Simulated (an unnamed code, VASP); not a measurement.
Ga2SnTe2: VASP beside the unnamed code

```
Ga Sn Te
1.0
     4.61558    0.00000    0.00000
     0.00000    4.61558    0.00000
     0.00000    0.00000    6.10202
Ga Sn Te
2 1 2
Direct
  0.50000 0.50000 0.72471
  0.50000 0.50000 0.27529
  0.00000 0.00000 0.00000
  0.50000 0.00000 0.50000
  0.00000 0.50000 0.50000
```

Change from the starting cell: species swapped into the BaAs2Pd2 type (P4/mmm, No. 123).

Alike in both runs: task relaxation of cell and atoms; functional PBE; k mesh 4 × 4 × 4; occupations gaussian, width 0.1 eV; no spin polarisation.

|  | VASP | unnamed code |
| --- | --- | --- |
| version | VASP 6.6.1 | unnamed code |
| potentials or method | VASP PAW PBE potentials, release 64 (Ga_d, Sn_d, Te) | scalar-relativistic, plane waves, PAW |
| plane-wave cutoff (eV) | 600 | 420 |
| valence electrons in the cell | 52 | 72 |

VASP gave:

- gap on the k mesh at the Fermi level, each at its own relaxed structure (eV): none
- relaxed volume (Å³/atom): 28.76
- relaxed length of the cell vector where the two differ most in proportion (Å): 4.818

Question: Which values does the unnamed code return?

Answer: gap on the k mesh at the Fermi level, each at its own relaxed structure (eV): none; relaxed volume (Å³/atom): 28.79; relaxed length of the cell vector where the two differ most in proportion (Å): 4.820.

A gap of «none» marks a metal or a gap that the smearing closes. VASP's potentials hold 52 valence electrons a cell and the unnamed code's 72, so a difference there can come from the potentials and not from the codes.

Spin-orbit coupling is off throughout.

Time and hardware:

- unnamed code: 62 s of wall time on 1 thread of an Intel Xeon 6975P-C (Granite Rapids), started by `dft run input.yaml --threads 1 --pin off --max-ram 2560MiB --backend cpu --events-out ev --progress --plain --runs-dir out`.

Each time is that of a single run on a shared host, so it is rough. The unnamed code's time covers its whole relaxation, of 13 steps. The unnamed code was a development build.
